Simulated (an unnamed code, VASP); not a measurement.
**One calculation of MgO, two programs**

```
Mg O
1.0
     3.47690    0.00000    0.00000
    -1.73845    3.01108    0.00000
     0.00000    0.00000    4.07970
Mg O
2 2
Direct
  0.66667 0.33333 0.75000
  0.33333 0.66667 0.25000
  0.66667 0.33333 0.25000
  0.33333 0.66667 0.75000
```

Alike in both runs: task single point; functional PBE; k mesh 9 × 9 × 6; occupations gaussian, width 0.05 eV; no spin polarisation.

|  | VASP | unnamed code |
| --- | --- | --- |
| version | VASP 6.6.1 | unnamed code |
| potentials or method | VASP PAW PBE potentials, release 64 (Mg, O) | scalar-relativistic, plane waves, PAW |
| plane-wave cutoff (eV) | 600 | 520 |
| valence electrons in the cell | 16 | 32 |

```csv
,VASP,unnamed code,unnamed code less VASP
gap on the k mesh at the Fermi level (eV),3.61,3.63,+0.015
least direct gap on the mesh (eV),3.61,3.63,+0.015
pressure (GPa),8.6,9.3,+0.70
"traceless stress, the component that is largest in VASP (GPa)",4.12,4.21,+0.090
```

VASP's potentials hold 16 valence electrons a cell and the unnamed code's 32, so a difference there can come from the potentials and not from the codes.

Time and hardware:

- unnamed code: 2.5 s of wall time on 1 thread of an Arm Neoverse V2, started by `dft run input.yaml --threads 1 --pin off --max-ram 2048MiB --backend cpu --events-out ev --progress --plain --runs-dir out`.

Each run was timed once on a shared host, so it is rough. A run may also have computed things that aren't shown. The unnamed code was a development build.
